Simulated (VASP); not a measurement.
Wanted: the native input for a VASP 6.6.1 run.

```yaml
Task: single point
Functional: PBEsol
Potentials_or_basis: VASP PAW PBE potentials, release 64 (Ce, C)
Cutoff: 520 eV
k_mesh: 10 × 10 × 10
Occupations: gaussian, width 0.05 eV
Spin: no spin polarisation
Dipole_correction: no
Further_INCAR_settings: ALGO = Normal; EDIFF = 1e-07; NBANDS = 15
```

The structure of CeC lies in POSCAR:

```
CeC
1.0
    0.0000000000      2.7293151305      2.7293151305
    2.7293151305      0.0000000000      2.7293151305
    2.7293151305      2.7293151305      0.0000000000
Ce C
1 1
Direct
    0.0000000000      0.0000000000      0.0000000000
    0.2500000000      0.2500000000      0.2500000000
```

This cell differs from its parent crystal: volume scaled by 1.020.

These files were run (other wordings do the same):

INCAR

```
SYSTEM = CeC
PREC = Accurate ; ENCUT = 520
EDIFF = 1E-7 ; ISMEAR = 0
SIGMA = 0.05 ; LREAL = .False.
LASPH = .True. ; NELM = 100
ALGO = Normal ; ISIF = 2
LWAVE = .False. ; LCHARG = .False.
GGA = PS ; NBANDS = 15
```

KPOINTS

```
Automatic mesh
0
Gamma
  10 10 10
  0 0 0
```

Potentials or basis: VASP PAW PBE potentials, release 64 (Ce, C).

Command:

```bash
$ cat potpaw_PBE.64/Ce/POTCAR potpaw_PBE.64/C/POTCAR > POTCAR
$ mpirun -np 1 vasp_std > vasp.out
```

It gave:

```
Pressure               : -1.9 GPa
Band gap on the k mesh : 0.09 eV, indirect (least direct gap 0.76 eV)
```

Caveat: the PAW data sets were made with another functional, which shifts forces and pressure a little; spin-orbit coupling is left out, which moves the levels of the heavy elements; without U or exact exchange the f levels are misplaced, which can close gaps and shift moments and volumes.

It took 28 s on 1 thread of Intel(R) Xeon(R) 6975P-C (Granite Rapids), on a shared host, peak memory 0.2 GiB.
